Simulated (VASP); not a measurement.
# TaN in VASP: further runs

Runs on TaN. Level: PBEsol. Tasks: single point.

Everything below comes from runs of VASP 6.6.1. Logs are shortened: lines on timing, memory, paths and dates and some standing lists are left out, and cuts for length are marked.

## Step 1: The cell of the first run

The structure is trigonal, space group R-3m (No. 166). Conventional cell: a = 2.977 Å, b = 2.977 Å, c = 7.747 Å, α = 90.00°, β = 90.00°, γ = 120.00°. Within 2.8 Å of Ta (site symmetry -3m) lie 6 N at 2.15 Å. N (site symmetry -3m) has 6 Ta at 2.15 Å within 2.8 Å.

## Step 2: Single point, PBEsol (9.91 Å³/atom)

The input, INCAR:

```
SYSTEM = TaN
  ALGO = Normal
  EDIFF = 1E-6
  ENCUT = 700
  GGA = PS
  GGA_COMPAT = .FALSE.
  ISIF = 2
  ISMEAR = 0
  LASPH = .TRUE.
  LCHARG = .FALSE.
  LREAL = .FALSE.
  LWAVE = .FALSE.
  NBANDS = 16
  NELM = 120
  PREC = Accurate
  SIGMA = 0.15
```

The input, KPOINTS:

```
k-points
0
G
  20 20 20
  0 0 0
```

The input, POSCAR:

```
TaN
1.0
    0.0877016528      2.1925413199      2.1925413199
    2.1925413199      0.0877016528      2.1925413199
    2.1925413199      2.1925413199      0.0877016528
Ta N
1 1
Direct
    0.5000000000      0.5000000000      0.5000000000
    0.0000000000      0.0000000000      0.0000000000
```

Potentials or basis: VASP PAW PBE potentials, release 64 (Ta_sv_GW, N).

Run with:

```bash
$ cat potpaw_PBE.64/Ta_sv_GW/POTCAR potpaw_PBE.64/N/POTCAR > POTCAR
$ mpirun -np 1 vasp_std > vasp.out
```

OUTCAR:

```text
SYSTEM = TaN
   EDIFF = 1E-6
   ENCUT = 700
   GGA = PS
   ISIF = 2
   ISMEAR = 0
   LASPH = .TRUE.
   LREAL = .FALSE.
   NELM = 120
   PREC = Accurate

 ion  position               nearest neighbor table
   1  0.500  0.500  0.500-   2 2.15   2 2.15   2 2.15   2 2.15   2 2.15   2 2.15
   2  0.000  0.000  0.000-   1 2.15   1 2.15   1 2.15   1 2.15   1 2.15   1 2.15

  LATTYP: Found a trigonal (rhomboedric) cell.
 ALAT       =     3.1019617114
 COS(alpha) =     0.5395683453

  Lattice vectors:

 A1 = (   0.0877016528,   2.1925413199,   2.1925413199)
 A2 = (   2.1925413199,   0.0877016528,   2.1925413199)
 A3 = (   2.1925413199,   2.1925413199,   0.0877016528)

Analysis of symmetry for initial positions (statically):
=====================================================================
 Subroutine PRICEL returns:
 Original cell was already a primitive cell.

 Routine SETGRP: Setting up the symmetry group for a
 trigonal (rhombohedral) supercell.

 Subroutine GETGRP returns: Found 12 space group operations
 (whereof 12 operations were pure point group operations)
 out of a pool of 12 trial point group operations.

The static configuration has the point symmetry D_3d.

Analysis of symmetry for dynamics (positions and initial velocities):
=====================================================================
 Subroutine PRICEL returns:
 Original cell was already a primitive cell.

 Routine SETGRP: Setting up the symmetry group for a
 trigonal (rhombohedral) supercell.

 Subroutine GETGRP returns: Found 12 space group operations
 (whereof 12 operations were pure point group operations)
 out of a pool of 12 trial point group operations.

The dynamic configuration has the point symmetry D_3d.

 Subroutine INISYM returns: Found 12 space group operations
 (whereof 12 operations are pure point group operations),
 and found     1 'primitive' translations

----------------------------------------------------------------------------------------

                                     Primitive cell

  volume of cell :      19.8160

  direct lattice vectors                    reciprocal lattice vectors
     0.087701653  2.192541320  2.192541320    -0.242205584  0.232889985  0.232889985
     2.192541320  0.087701653  2.192541320     0.232889985 -0.242205584  0.232889985
     2.192541320  2.192541320  0.087701653     0.232889985  0.232889985 -0.242205584

  length of vectors
     3.101961711  3.101961711  3.101961711     0.408826412  0.408826412  0.408826412

  position of ions in fractional coordinates (direct lattice)
     0.500000000  0.500000000  0.500000000
     0.000000000  0.000000000  0.000000000

  ion indices of the primitive-cell ions
   primitive index   ion index
                 1           1
                 2           2

----------------------------------------------------------------------------------------

 KPOINTS: k-points

Automatic generation of k-mesh.
 Grid dimensions read from file:
 generate k-points for:   20   20   20

 Generating k-lattice:

  Cartesian coordinates                     Fractional coordinates (reciprocal lattice)
    -0.012110279  0.011644499  0.011644499     0.050000000 -0.000000000 -0.000000000
     0.011644499 -0.012110279  0.011644499    -0.000000000  0.050000000 -0.000000000
     0.011644499  0.011644499 -0.012110279    -0.000000000 -0.000000000  0.050000000

  Length of vectors
     0.020441321  0.020441321  0.020441321

  Shift w.r.t. Gamma in fractional coordinates (k-lattice)
     0.000000000  0.000000000  0.000000000

 Subroutine IBZKPT returns following result:
 ===========================================

 Found    781 irreducible k-points:

 Following reciprocal coordinates:
            Coordinates               Weight
  0.000000  0.000000  0.000000      1.000000
  0.050000  0.000000  0.000000      6.000000
  0.100000 -0.000000 -0.000000      6.000000
  0.150000  0.000000 -0.000000      6.000000
  0.200000 -0.000000 -0.000000      6.000000
  0.250000  0.000000 -0.000000      6.000000
[... 16 lines left out ...]
 -0.400000  0.050000 -0.000000     12.000000
 -0.350000  0.050000 -0.000000     12.000000
 [... further k-points ...]
   k-points           NKPTS =    781   k-points in BZ     NKDIM =    781   number of bands    NBANDS=     16
   number of dos      NEDOS =    301   number of ions     NIONS =      2
   total plane-waves  NPLWV =  21952
   dimension x,y,z NGX =    28 NGY =   28 NGZ =   28
   dimension x,y,z NGXF=    56 NGYF=   56 NGZF=   56
   ions per type =               1   1
   NGX,Y,Z   is equivalent  to a cutoff of  15.01, 15.01, 15.01 a.u.
   NGXF,Y,Z  is equivalent  to a cutoff of  30.01, 30.01, 30.01 a.u.
 SYSTEM =  TaN
   PREC   = accura    normal or accurate (medium, high low for compatibility)
   ISTART =      0    job   : 0-new  1-cont  2-samecut
   ICHARG =      2    charge: 1-file 2-atom 10-const
   ISPIN  =      1    spin polarized calculation?
   LNONCOLLINEAR =      F non collinear calculations
   LSORBIT =      F    spin-orbit coupling
   LASPH  =      T    aspherical Exc in radial PAW
   ENCUT  =  700.0 eV  51.45 Ry    7.17 a.u.   6.69  6.69  6.69*2*pi/ulx,y,z
   NELM   =    120;   NELMIN=  2; NELMDL= -5     # of ELM steps
   EDIFF  = 0.1E-05   stopping-criterion for ELM
   LREAL  =      F    real-space projection
   EDIFFG = 0.1E-04   stopping-criterion for IOM
   NSW    =      0    number of steps for IOM
   IBRION =     -1    ionic relax: 0-MD 1-quasi-New 2-CG
   NFREE  =      0    steps in history (QN), initial steepest desc. (CG)
   ISIF   =      2    stress and relaxation
   ISYM   =      2    0-nonsym 1-usesym 2-fastsym
   POTIM  = 0.5000    time-step for ionic-motion
   TEBEG  =    0.0;   TEEND  =   0.0 temperature during run
   PSTRESS=    0.0 pullay stress
   NELECT =      18.0000    total number of electrons
   NUPDOWN=      -1.0000    fix difference up-down
   EMIN   =  10.00;   EMAX   =-10.00  energy-range for DOS
   EFERMI =   0.00;   METHOD = LEGACY
   ISMEAR =     0;   SIGMA  =   0.15  broadening in eV -4-tet -1-fermi 0-gaus
   EFERMI_NEDOS =   21; number of points for ismear=-14 and -15
   IALGO  =     38    algorithm
   IMIX   =      4    mixing-type and parameters
     AMIX     =   0.40;   BMIX     =  1.00
     AMIX_MAG =   1.60;   BMIX_MAG =  1.00
  volume/ion in A,a.u.               =       9.91        66.86
  Fermi-wavevector in a.u.,A,eV,Ry     =   1.585478  2.996120 34.201534  2.513742
  Thomas-Fermi vector in A             =   2.684937
   LORBIT       =      0    0 simple, 1 ext, 2 COOP (PROOUT), +10 PAW based schemes
   GGA     = PS    functional components
   LHFCALC =     F    Hartree Fock is set to
   AEXX    =    0.0000 exact exchange contribution
   IVDW    =     0    specifies the selected vdW correction
   LEPSILON=     F    determine dielectric tensor
   LRPA    =     F    only Hartree local field effects (RPA)
 non-spin polarized calculation
 Gauss-broadening in eV      SIGMA  =   0.15
  energy-cutoff  :      700.00
  volume of cell :       19.82
 maximum number of plane-waves:       850
   NGX = 13   NGY = 13   NGZ = 13

 number of electron      18.0000001 magnetization

 Free energy of the ion-electron system (eV)
  ---------------------------------------------------
  ext. energy  EPLUGINS =         0.00000000
  ---------------------------------------------------
  free energy    TOTEN  =       -25.66589894 eV

  energy without entropy =      -25.65643569  energy(sigma->0) =      -25.66116731

 E-fermi :  14.7070     XC(G=0): -14.3770

 val. band max:       14.7059832958   @ k =  -0.4500   0.4500   0.3500
 cond. band min:      14.7084379467   @ k =  -0.2000   0.1500   0.0500
 fundamental gap:      0.0024546509
 Fermi energy:        14.7069596734

 k-point     1 :       0.0000    0.0000    0.0000
  band No.  band energies     occupation
      1     -54.6370      2.00000
      2     -20.8988      2.00000
      3     -20.7321      2.00000
      4     -20.7321      2.00000
      5      -4.6013      2.00000
      6      10.5429      2.00000
[... 8 lines left out ...]
     15      23.9510      0.00000
     16      39.7442      0.00000

 k-point     2 :       0.0500    0.0000    0.0000
  band No.  band energies     occupation
      1     -54.6349      2.00000
      2     -20.9030      2.00000
      3     -20.7618      2.00000
      4     -20.7359      2.00000
      5      -4.5294      2.00000
      6      10.2651      2.00000
[... 8 lines left out ...]
     15      24.1769      0.00000
     16      38.8201      0.00000

 k-point     3 :       0.1000   -0.0000   -0.0000
  band No.  band energies     occupation
      1     -54.6286      2.00000
      2     -20.9241      2.00000
      3     -20.8377      2.00000
      4     -20.7467      2.00000
      5      -4.3193      2.00000
      6       9.6475      2.00000
[... 8 lines left out ...]
     15      24.8208      0.00000
     16      36.9852      0.00000

 k-point     4 :       0.1500    0.0000   -0.0000
  band No.  band energies     occupation
      1     -54.6189      2.00000
      2     -21.0205      2.00000
      3     -20.8894      2.00000
      4     -20.7636      2.00000
      5      -3.9868      2.00000
      6       8.7895      2.00000
[... 8 lines left out ...]
     15      25.7820      0.00000
     16      35.1224      0.00000
[... 324 lines left out ...]
 k-point    22 :      -0.4500    0.0500   -0.0000
  band No.  band energies     occupation
      1     -54.5485      2.00000
      2     -21.9032      2.00000
      3     -20.9642      2.00000
      4     -20.8987      2.00000
      5      -1.1417      2.00000
      6       3.9415      2.00000
[... 8 lines left out ...]
     15      26.7477      0.00000
     16      27.4881      0.00000

 k-point    23 :      -0.4000    0.0500   -0.0000
  band No.  band energies     occupation
      1     -54.5533      2.00000
      2     -21.8465      2.00000
      3     -20.9582      2.00000
      4     -20.8913      2.00000
      5      -1.4045      2.00000
      6       4.2791      2.00000
[... 8 lines left out ...]
     15      27.5393      0.00000
     16      27.6451      0.00000

 k-point    24 :      -0.3500    0.0500   -0.0000
  band No.  band energies     occupation
      1     -54.5618      2.00000
      2     -21.7433      2.00000
      3     -20.9497      2.00000
      4     -20.8768      2.00000
      5      -1.8239      2.00000
      6       4.8478      2.00000
[... 8 lines left out ...]
     15      27.6883      0.00000
     16      28.8303      0.00000

 [... further k-points ...]

------------------------ aborting loop because EDIFF is reached ----------------------------------------

  FORCE on cell =-STRESS in cart. coord.  units (eV):
  Direction    XX          YY          ZZ          XY          YZ          ZX
  --------------------------------------------------------------------------------------
  -------------------------------------------------------------------------------------
  Total        2.8137329      2.8137329      2.8137329     -0.3476426     -0.3476426     -0.3476426
  in kB      227.4979347    227.4979347    227.4979347    -28.1078456    -28.1078456    -28.1078456
  external PRESSURE =     227.4979347 kB  Pullay stress =       0.0000000 kB

 VOLUME and BASIS-vectors are now :
 -----------------------------------------------------------------------------
  energy-cutoff  :      700.00
  volume of cell :       19.82
      direct lattice vectors                 reciprocal lattice vectors
     0.087701653  2.192541320  2.192541320    -0.242205584  0.232889985  0.232889985
     2.192541320  0.087701653  2.192541320     0.232889985 -0.242205584  0.232889985
     2.192541320  2.192541320  0.087701653     0.232889985  0.232889985 -0.242205584

 POSITION                                       TOTAL-FORCE (eV/Angst)
 -----------------------------------------------------------------------------------
      2.23639      2.23639      2.23639         0.000000      0.000000     -0.000000
      0.00000      0.00000      0.00000        -0.000000     -0.000000      0.000000
 -----------------------------------------------------------------------------------
    total drift:                                0.000000      0.000000      0.000000

  FREE ENERGIE OF THE ION-ELECTRON SYSTEM (eV)
  ---------------------------------------------------
  free  energy   TOTEN  =       -25.6658989355 eV

  energy  without entropy=      -25.6564356908  energy(sigma->0) =      -25.66116731
```

It took 2.7 min on 1 thread of Intel Xeon 6975P-C (Granite Rapids), shared host; peak memory 0.53 GiB.

What came out:

* Free energy: -25.6659 eV
* Pressure: 22.7 GPa
* Band gap on the k mesh: zero (bands 9 and 10 overlap by 3.81 eV)

Caveat: the cell stands under pressure; the PAW data sets were made with another functional, which shifts forces and pressure a little; spin-orbit coupling is left out, which moves the levels of the heavy elements.

## Step 3: Single point, PBEsol (9.63 Å³/atom)

This run uses another cell than the first one, of 9.63 Å³/atom.

The input, INCAR:

```
SYSTEM = TaN
  PREC = Accurate
  ENCUT = 520
  EDIFF = 1E-6
  ISMEAR = 0
  SIGMA = 0.15
  LREAL = .False.
  LASPH = .True.
  NELM = 100
  ALGO = Normal
  ISIF = 2
  LWAVE = .False.
  LCHARG = .False.
  GGA = PS
  NBANDS = 15
```

The input, KPOINTS:

```
Automatic mesh
0
Gamma
  20 20 20
  0 0 0
```

The input, POSCAR:

```
TaN
1.0
    0.0000000000      2.1274550633      2.1274550633
    2.1274550633      0.0000000000      2.1274550633
    2.1274550633      2.1274550633      0.0000000000
Ta N
1 1
Direct
    0.5000000000      0.5000000000      0.5000000000
    0.0000000000      0.0000000000      0.0000000000
```

Potentials or basis: VASP PAW PBE potentials, release 64 (Ta_pv, N).

Run with:

```bash
$ cat potpaw_PBE.64/Ta_pv/POTCAR potpaw_PBE.64/N/POTCAR > POTCAR
$ mpirun -np 1 vasp_std > vasp.out
```

It took 25 s on 1 thread of Intel Xeon 6975P-C (Granite Rapids), shared host; peak memory 0.2 GiB.

It converged, with:

```yaml
Free_energy: -23.0278 eV
Pressure: 37.6 GPa
Band_gap_on_the_k_mesh: zero (bands 8 and 9 overlap by 4.66 eV)
```

Levels at points of the mesh, in eV from the Fermi level:
```tsv
k point	band 5	band 6	band 7	band 8	band 9	band 10	band 11	band 12
(0.00, 0.00, 0.00)	-4.06	-4.06	-4.06	-2.41	-2.41	-2.41	0.06	0.06
(0.50, 0.00, 0.00)	-11.23	-8.32	-8.32	2.24	2.24	2.36	4.16	8.69
(0.50, 0.50, 0.00)	-6.77	-6.21	-4.81	-4.81	2.44	4.17	4.17	5.71
```

Caveat: the cell stands under pressure; the PAW data sets were made with another functional, which shifts forces and pressure a little; spin-orbit coupling is left out, which moves the levels of the heavy elements.

[end of part 1 of 2]

The gap in the log of VASP goes by the Fermi energy; the results here count the filled bands.